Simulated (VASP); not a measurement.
# GeSb2Te4 (F-43m) in VASP: notebook

GeSb2Te4 is run at these levels: PBE; tasks: single point, relaxation of cell and atoms.

Everything below comes from runs of VASP 6.6.1. Logs are shortened: lines on timing, memory, paths and dates and some standing lists are left out, and cuts for length are marked.

## (1) The cell of the first run

Symmetry: F-43m, No. 216, cubic system. The conventional cell has a = 10.158 Å, b = 10.158 Å, c = 10.158 Å, α = 90.00°, β = 90.00°, γ = 90.00°. Ge (site symmetry -43m) has 4 Te at 2.10 Å within 2.8 Å. Within 3.0 Å of Sb (site symmetry -43m) lie 4 Te at 2.30 Å. Sb (site symmetry -43m) has 12 Te at 4.19 Å and 4 Ge at 4.40 Å and 6 Sb at 5.08 Å within 5.5 Å. Within 2.8 Å of Te (site symmetry 3m) lie 1 Ge at 2.10 Å and 1 Sb at 2.30 Å.

The cell was generated, and may not be a known phase.

## (2) Single point, PBE

The input, INCAR:

```
PREC = Accurate
ENCUT = 520
EDIFF = 1E-6
ISMEAR = 0
SIGMA = 0.1
LREAL = False
LASPH = True
NELM = 60
ALGO = Normal
ISIF = 2
LWAVE = False
LCHARG = True
GGA = PE
LELF = True
LVHAR = True
NBANDS = 33
```

The input, KPOINTS:

```
Automatic mesh
0
Gamma
  4 4 4
```

The input, POSCAR:

```
GeSb2Te4
1.0
    0.0000000000      5.0788292500      5.0788292500
    5.0788292500      0.0000000000      5.0788292500
    5.0788292500      5.0788292500      0.0000000000
Ge Sb Te
1 2 4
Direct
    0.2500000000      0.2500000000      0.2500000000
    0.5000000000      0.5000000000      0.5000000000
    0.0000000000      0.0000000000      0.0000000000
    0.3690918100      0.3690918100      0.3690918100
    0.3690918100      0.3690918100      0.8927245600
    0.3690918100      0.8927245600      0.3690918100
    0.8927245600      0.3690918100      0.3690918100
```

Potentials or basis: VASP PAW PBE potentials, release 64 (Ge_d, Sb, Te).

On the command line:

```
$ cat potpaw_PBE.64/Ge_d/POTCAR potpaw_PBE.64/Sb/POTCAR potpaw_PBE.64/Te/POTCAR > POTCAR
$ mpirun -np 1 vasp_std > vasp.out
```

OUTCAR:

```text
PREC = Accurate
   ENCUT = 520
   EDIFF = 1E-6
   ISMEAR = 0
   LREAL = False
   LASPH = True
   NELM = 60
   ISIF = 2
   GGA = PE

 ion  position               nearest neighbor table
   1  0.250  0.250  0.250-   4 2.10   5 2.10   6 2.10   7 2.10
   2  0.500  0.500  0.500-   5 2.30   6 2.30   7 2.30   4 2.30
   3  0.000  0.000  0.000-
   4  0.369  0.369  0.369-   1 2.10   2 2.30   5 3.42   6 3.42   7 3.42
   5  0.369  0.369  0.893-   1 2.10   2 2.30   4 3.42   6 3.42   7 3.42
   6  0.369  0.893  0.369-   1 2.10   2 2.30   4 3.42   5 3.42   7 3.42
   7  0.893  0.369  0.369-   1 2.10   2 2.30   4 3.42   5 3.42   6 3.42

  LATTYP: Found a face centered cubic cell.
 ALAT       =    10.1576585000

  Lattice vectors:

 A1 = (   0.0000000000,   5.0788292500,   5.0788292500)
 A2 = (   5.0788292500,   0.0000000000,   5.0788292500)
 A3 = (   5.0788292500,   5.0788292500,   0.0000000000)

Analysis of symmetry for initial positions (statically):
=====================================================================
 Subroutine PRICEL returns:
 Original cell was already a primitive cell.

 Routine SETGRP: Setting up the symmetry group for a
 face centered cubic supercell.

 Subroutine GETGRP returns: Found 24 space group operations
 (whereof 24 operations were pure point group operations)
 out of a pool of 48 trial point group operations.

The static configuration has the point symmetry T_d .

Analysis of symmetry for dynamics (positions and initial velocities):
=====================================================================
 Subroutine PRICEL returns:
 Original cell was already a primitive cell.

 Routine SETGRP: Setting up the symmetry group for a
 face centered cubic supercell.

 Subroutine GETGRP returns: Found 24 space group operations
 (whereof 24 operations were pure point group operations)
 out of a pool of 48 trial point group operations.

The dynamic configuration has the point symmetry T_d .

 Subroutine INISYM returns: Found 24 space group operations
 (whereof 24 operations are pure point group operations),
 and found     1 'primitive' translations

----------------------------------------------------------------------------------------

                                     Primitive cell

  volume of cell :     262.0118

  direct lattice vectors                    reciprocal lattice vectors
     0.000000000  5.078829250  5.078829250    -0.098447885  0.098447885  0.098447885
     5.078829250  0.000000000  5.078829250     0.098447885 -0.098447885  0.098447885
     5.078829250  5.078829250  0.000000000     0.098447885  0.098447885 -0.098447885

  length of vectors
     7.182549206  7.182549206  7.182549206     0.170516739  0.170516739  0.170516739

  position of ions in fractional coordinates (direct lattice)
     0.250000000  0.250000000  0.250000000
     0.500000000  0.500000000  0.500000000
     0.000000000  0.000000000  0.000000000
     0.369091810  0.369091810  0.369091810
     0.369091810  0.369091810  0.892724560
     0.369091810  0.892724560  0.369091810
     0.892724560  0.369091810  0.369091810

  ion indices of the primitive-cell ions
   primitive index   ion index
                 1           1
                 2           2
                 3           3
                 4           4
                 5           5
                 6           6
                 7           7

----------------------------------------------------------------------------------------

 KPOINTS: Automatic mesh

Automatic generation of k-mesh.
 Grid dimensions read from file:
 generate k-points for:    4    4    4

 Generating k-lattice:

  Cartesian coordinates                     Fractional coordinates (reciprocal lattice)
    -0.024611971  0.024611971  0.024611971     0.250000000  0.000000000  0.000000000
     0.024611971 -0.024611971  0.024611971     0.000000000  0.250000000  0.000000000
     0.024611971  0.024611971 -0.024611971     0.000000000  0.000000000  0.250000000

  Length of vectors
     0.042629185  0.042629185  0.042629185

  Shift w.r.t. Gamma in fractional coordinates (k-lattice)
     0.000000000  0.000000000  0.000000000

 Subroutine IBZKPT returns following result:
 ===========================================

 Found      8 irreducible k-points:

 Following reciprocal coordinates:
            Coordinates               Weight
  0.000000  0.000000  0.000000      1.000000
  0.250000  0.000000  0.000000      8.000000
  0.500000  0.000000  0.000000      4.000000
  0.250000  0.250000  0.000000      6.000000
  0.500000  0.250000  0.000000     24.000000
 -0.250000  0.250000  0.000000     12.000000
  0.500000  0.500000  0.000000      3.000000
 -0.250000  0.500000  0.250000      6.000000
   k-points           NKPTS =      8   k-points in BZ     NKDIM =      8   number of bands    NBANDS=     33
   number of dos      NEDOS =    301   number of ions     NIONS =      7
   total plane-waves  NPLWV = 157464
   dimension x,y,z NGX =    54 NGY =   54 NGZ =   54
   dimension x,y,z NGXF=   108 NGYF=  108 NGZF=  108
   ions per type =               1   2   4
   NGX,Y,Z   is equivalent  to a cutoff of  12.50, 12.50, 12.50 a.u.
   NGXF,Y,Z  is equivalent  to a cutoff of  25.00, 25.00, 25.00 a.u.
 SYSTEM =  unknown system
   PREC   = accura    normal or accurate (medium, high low for compatibility)
   ISTART =      0    job   : 0-new  1-cont  2-samecut
   ICHARG =      2    charge: 1-file 2-atom 10-const
   ISPIN  =      1    spin polarized calculation?
   LNONCOLLINEAR =      F non collinear calculations
   LSORBIT =      F    spin-orbit coupling
   LASPH  =      T    aspherical Exc in radial PAW
   ENCUT  =  520.0 eV  38.22 Ry    6.18 a.u.  13.35 13.35 13.35*2*pi/ulx,y,z
   NELM   =     60;   NELMIN=  2; NELMDL= -5     # of ELM steps
   EDIFF  = 0.1E-05   stopping-criterion for ELM
   LREAL  =      F    real-space projection
   EDIFFG = 0.1E-04   stopping-criterion for IOM
   NSW    =      0    number of steps for IOM
   IBRION =     -1    ionic relax: 0-MD 1-quasi-New 2-CG
   NFREE  =      0    steps in history (QN), initial steepest desc. (CG)
   ISIF   =      2    stress and relaxation
   ISYM   =      2    0-nonsym 1-usesym 2-fastsym
   POTIM  = 0.5000    time-step for ionic-motion
   TEBEG  =    0.0;   TEEND  =   0.0 temperature during run
   PSTRESS=    0.0 pullay stress
   NELECT =      48.0000    total number of electrons
   NUPDOWN=      -1.0000    fix difference up-down
   EMIN   =  10.00;   EMAX   =-10.00  energy-range for DOS
   EFERMI =   0.00;   METHOD = LEGACY
   ISMEAR =     0;   SIGMA  =   0.10  broadening in eV -4-tet -1-fermi 0-gaus
   EFERMI_NEDOS =   21; number of points for ismear=-14 and -15
   IALGO  =     38    algorithm
   IMIX   =      4    mixing-type and parameters
     AMIX     =   0.40;   BMIX     =  1.00
     AMIX_MAG =   1.60;   BMIX_MAG =  1.00
  volume/ion in A,a.u.               =      37.43       252.59
  Fermi-wavevector in a.u.,A,eV,Ry     =   0.929783  1.757035 11.762190  0.864497
  Thomas-Fermi vector in A             =   2.056102
   LORBIT       =      0    0 simple, 1 ext, 2 COOP (PROOUT), +10 PAW based schemes
   GGA     = PE    functional components
   LHFCALC =     F    Hartree Fock is set to
   AEXX    =    0.0000 exact exchange contribution
   IVDW    =     0    specifies the selected vdW correction
   LEPSILON=     F    determine dielectric tensor
   LRPA    =     F    only Hartree local field effects (RPA)
 non-spin polarized calculation
 Gauss-broadening in eV      SIGMA  =   0.10
  energy-cutoff  :      520.00
  volume of cell :      262.01
 maximum number of plane-waves:      7119
 NGX is ok and might be reduce to    54

 number of electron      48.0000014 magnetization

 Free energy of the ion-electron system (eV)
  ---------------------------------------------------
  ext. energy  EPLUGINS =         0.00000000
  ---------------------------------------------------
  free energy    TOTEN  =        -2.96753197 eV

  energy without entropy =       -2.91256914  energy(sigma->0) =       -2.94005055

 E-fermi :   4.0944     XC(G=0):  -7.8679

 val. band max:        4.0845916520   @ k =  -0.2500   0.5000   0.2500
 cond. band min:       4.1148244652   @ k =   0.5000   0.0000   0.0000
 fundamental gap:      0.0302328131
 Fermi energy:         4.0944287090

 k-point     1 :       0.0000    0.0000    0.0000
  band No.  band energies     occupation
      1     -22.5980      2.00000
      2     -22.5980      2.00000
      3     -22.5980      2.00000
      4     -22.4703      2.00000
      5     -22.4703      2.00000
      6     -12.1597      2.00000
[... 25 lines left out ...]
     32       9.0363      0.00000
     33       9.7317      0.00000

 k-point     2 :       0.2500    0.0000    0.0000
  band No.  band energies     occupation
      1     -22.5980      2.00000
      2     -22.5980      2.00000
      3     -22.5980      2.00000
      4     -22.4703      2.00000
      5     -22.4703      2.00000
      6     -12.0316      2.00000
[... 25 lines left out ...]
     32       9.3696      0.00000
     33       9.3696      0.00000

 k-point     3 :       0.5000    0.0000    0.0000
  band No.  band energies     occupation
      1     -22.5980      2.00000
      2     -22.5980      2.00000
      3     -22.5980      2.00000
      4     -22.4703      2.00000
      5     -22.4703      2.00000
      6     -11.8454      2.00000
[... 25 lines left out ...]
     32       9.5407      0.00000
     33       9.5407      0.00000

 k-point     4 :       0.2500    0.2500    0.0000
  band No.  band energies     occupation
      1     -22.5980      2.00000
      2     -22.5980      2.00000
      3     -22.5980      2.00000
      4     -22.4703      2.00000
      5     -22.4703      2.00000
      6     -11.9793      2.00000
[... 25 lines left out ...]
     32       9.3391      0.00000
     33       9.3416      0.00000

 k-point     5 :       0.5000    0.2500    0.0000
  band No.  band energies     occupation
      1     -22.5980      2.00000
      2     -22.5980      2.00000
      3     -22.5980      2.00000
      4     -22.4703      2.00000
      5     -22.4703      2.00000
      6     -11.7540      2.00000
[... 25 lines left out ...]
     32       9.2028      0.00000
     33       9.4326      0.00000

 k-point     6 :      -0.2500    0.2500    0.0000
  band No.  band energies     occupation
      1     -22.5980      2.00000
      2     -22.5980      2.00000
      3     -22.5980      2.00000
      4     -22.4703      2.00000
      5     -22.4703      2.00000
      6     -11.8463      2.00000
[... 25 lines left out ...]
     32       9.5157      0.00000
     33       9.7439      0.00000

 k-point     7 :       0.5000    0.5000    0.0000
  band No.  band energies     occupation
      1     -22.5980      2.00000
      2     -22.5980      2.00000
      3     -22.5980      2.00000
      4     -22.4703      2.00000
      5     -22.4703      2.00000
      6     -11.6132      2.00000
[... 25 lines left out ...]
     32       8.8630      0.00000
     33       8.8630      0.00000

 k-point     8 :      -0.2500    0.5000    0.2500
  band No.  band energies     occupation
      1     -22.5980      2.00000
      2     -22.5980      2.00000
      3     -22.5980      2.00000
      4     -22.4703      2.00000
      5     -22.4703      2.00000
      6     -11.6132      2.00000
[... 25 lines left out ...]
     32       9.3165      0.00000
     33       9.3814      0.00000

------------------------ aborting loop because EDIFF is reached ----------------------------------------

  FORCE on cell =-STRESS in cart. coord.  units (eV):
  Direction    XX          YY          ZZ          XY          YZ          ZX
  --------------------------------------------------------------------------------------
  -------------------------------------------------------------------------------------
  Total       62.6506572     62.6506572     62.6506572      0.0000000     -0.0000000     -0.0000000
  in kB      383.1028490    383.1028490    383.1028490      0.0000000     -0.0000000     -0.0000000
  external PRESSURE =     383.1028490 kB  Pullay stress =       0.0000000 kB

 VOLUME and BASIS-vectors are now :
 -----------------------------------------------------------------------------
  energy-cutoff  :      520.00
  volume of cell :      262.01
      direct lattice vectors                 reciprocal lattice vectors
     0.000000000  5.078829250  5.078829250    -0.098447885  0.098447885  0.098447885
     5.078829250  0.000000000  5.078829250     0.098447885 -0.098447885  0.098447885
     5.078829250  5.078829250  0.000000000     0.098447885  0.098447885 -0.098447885

 POSITION                                       TOTAL-FORCE (eV/Angst)
 -----------------------------------------------------------------------------------
      2.53941      2.53941      2.53941        -0.000000     -0.000000     -0.000000
      5.07883      5.07883      5.07883        -0.000000      0.000000     -0.000000
      0.00000      0.00000      0.00000        -0.000000     -0.000000     -0.000000
      3.74911      3.74911      3.74911         1.529773      1.529773      1.529773
      6.40855      6.40855      3.74911        -1.529773     -1.529773      1.529773
      6.40855      3.74911      6.40855        -1.529773      1.529773     -1.529773
      3.74911      6.40855      6.40855         1.529773     -1.529773     -1.529773
 -----------------------------------------------------------------------------------
    total drift:                                0.000034      0.000034      0.000032

  FREE ENERGIE OF THE ION-ELECTRON SYSTEM (eV)
  ---------------------------------------------------
  free  energy   TOTEN  =        -2.9675319657 eV

  energy  without entropy=       -2.9125691428  energy(sigma->0) =       -2.94005055
```

Wall time 2.1 min (1 thread of Intel Xeon Platinum 8259CL at 2.50GHz (Skylake/Cascade Lake), shared host); peak memory 0.44 GiB.

Results:

```
Free energy            : -2.9675 eV
Pressure               : 38.3 GPa
Largest force          : 2.650 eV/Å
Band gap on the k mesh : zero (bands 24 and 25 overlap by 0.16 eV)
```

Forces in eV/Å, atoms in the order of the input:
```
Ge   0.000  0.000  0.000
Sb   0.000  0.000  0.000
Sb   0.000  0.000  0.000
Te   1.530  1.530  1.530
Te  -1.530 -1.530  1.530
Te  -1.530  1.530 -1.530
Te   1.530 -1.530 -1.530
```

Caveat: the cell stands under pressure; spin-orbit coupling is left out, which moves the levels of the heavy elements; forces of over 1 eV/Å act on the atoms, so gaps and moduli don't describe the material at rest.

## (3) Single point, PBE

This run uses another cell than the first one, of 72.76 Å³/atom.

The input, INCAR:

```
ALGO = Normal
EDIFF = 1E-6
ENCUT = 520
GGA = PE
ISIF = 2
ISMEAR = 0
LASPH = True
LCHARG = False
LREAL = False
LWAVE = False
NBANDS = 33
NELM = 100
PREC = Accurate
SIGMA = 0.1
```

The input, KPOINTS:

```
k-points
0
Gamma
  4 4 4
```

The input, POSCAR:

```
GeSb2Te4
1.0
    0.0000000000      6.3384969409      6.3384969409
    6.3384969409      0.0000000000      6.3384969409
    6.3384969409      6.3384969409      0.0000000000
Ge Sb Te
1 2 4
Direct
    0.2500000000      0.2500000000      0.2500000000
    0.5000000000      0.5000000000      0.5000000000
    0.0000000000      0.0000000000      0.0000000000
    0.3707682841      0.3707682841      0.3707682841
    0.3707682841      0.3707682841      0.8876951477
    0.3707682841      0.8876951477      0.3707682841
    0.8876951477      0.3707682841      0.3707682841
```

Potentials or basis: VASP PAW PBE potentials, release 64 (Ge_d, Sb, Te).

On the command line:

```
$ cat potpaw_PBE.64/Ge_d/POTCAR potpaw_PBE.64/Sb/POTCAR potpaw_PBE.64/Te/POTCAR > POTCAR
$ mpirun -np 1 vasp_std > vasp.out
```

It took 4.6 min on 1 thread of Intel Xeon Platinum 8259CL at 2.50GHz (Skylake/Cascade Lake), shared host; peak memory 0.77 GiB.

Results (log left out):

```
Free energy            : -18.9224 eV
Pressure               : -0.2 GPa
Largest force          : 0.006 eV/Å
Band gap on the k mesh : zero (bands 24 and 25 overlap by 0.04 eV)
```

Forces on the atoms (eV/Å):
```
Ge   0.000  0.000  0.000
Sb   0.000  0.000  0.000
Sb   0.000  0.000  0.000
Te   0.003  0.003  0.003
Te  -0.003 -0.003  0.003
Te  -0.003  0.003 -0.003
Te   0.003 -0.003 -0.003
```

Levels at points of the mesh, in eV from the Fermi level:
| k point | band 20 | band 21 | band 22 | band 23 | band 24 | band 25 | band 26 | band 27 | band 28 | band 29 |
| --- | --- | --- | --- | --- | --- | --- | --- | --- | --- | --- |
| (0.00, 0.00, 0.00) | -0.74 | 0.04 | 0.04 | 0.04 | 0.05 | 0.05 | 0.05 | 0.73 | 0.73 | 0.73 |
| (0.50, 0.00, 0.00) | -0.95 | -0.31 | -0.31 | -0.06 | 0.04 | 0.08 | 0.08 | 0.80 | 1.51 | 1.51 |
| (0.50, 0.50, 0.00) | -0.49 | -0.44 | -0.32 | -0.18 | -0.18 | 0.01 | 0.01 | 0.10 | 2.17 | 2.17 |

Caveat: spin-orbit coupling is left out, which moves the levels of the heavy elements.

## (4) Single point, PBE

This run uses another cell than the first one, of 71.51 Å³/atom.

The input, INCAR:

```
PREC = Accurate
ENCUT = 520
EDIFF = 1E-7
ISMEAR = 0
SIGMA = 0.1
LREAL = False
LASPH = True
NELM = 100
ALGO = Normal
ISIF = 2
LWAVE = False
LCHARG = False
GGA = PE
NBANDS = 33
```

The input, KPOINTS:

```
Automatic mesh
0
Gamma
  6 6 6
```

The input, POSCAR:

```
GeSb2Te4
1.0
    0.0000000000      6.3018870331      6.3018870331
    6.3018870331      0.0000000000      6.3018870331
    6.3018870331      6.3018870331      0.0000000000
Ge Sb Te
1 2 4
Direct
    0.7500000000      0.7500000000      0.7500000000
    0.5000000000      0.5000000000      0.5000000000
    0.0000000000      0.0000000000      0.0000000000
    0.6292347577      0.1122957268      0.6292347577
    0.6292347577      0.6292347577      0.6292347577
    0.1122957268      0.6292347577      0.6292347577
    0.6292347577      0.6292347577      0.1122957268
```

On the command line:

```
$ cat potpaw_PBE.64/Ge_d/POTCAR potpaw_PBE.64/Sb/POTCAR potpaw_PBE.64/Te/POTCAR > POTCAR
$ mpirun -np 1 vasp_std > vasp.out
```

Wall time 11 min (1 thread of Intel Xeon Platinum 8259CL at 2.50GHz (Skylake/Cascade Lake), shared host); peak memory 0.82 GiB.

It converged, with:

- Free energy: -18.9291 eV
- Pressure: 0.0 GPa
- Band gap on the k mesh: zero (bands 24 and 25 overlap by 0.05 eV)

Levels at points of the mesh, in eV from the Fermi level:
| k point | band 20 | band 21 | band 22 | band 23 | band 24 | band 25 | band 26 | band 27 | band 28 | band 29 |
| --- | --- | --- | --- | --- | --- | --- | --- | --- | --- | --- |
| (0.00, 0.00, 0.00) | -0.76 | 0.04 | 0.04 | 0.04 | 0.05 | 0.05 | 0.05 | 0.75 | 0.75 | 0.75 |
| (0.50, 0.00, 0.00) | -0.98 | -0.32 | -0.32 | -0.07 | 0.04 | 0.09 | 0.09 | 0.85 | 1.54 | 1.54 |
| (0.50, 0.50, 0.00) | -0.51 | -0.44 | -0.31 | -0.18 | -0.18 | 0.01 | 0.01 | 0.10 | 2.22 | 2.22 |

Caveat: spin-orbit coupling is left out, which moves the levels of the heavy elements.

(Continued in part 2 of 2.)

The gap in the log of VASP goes by the Fermi energy; the results here count the filled bands.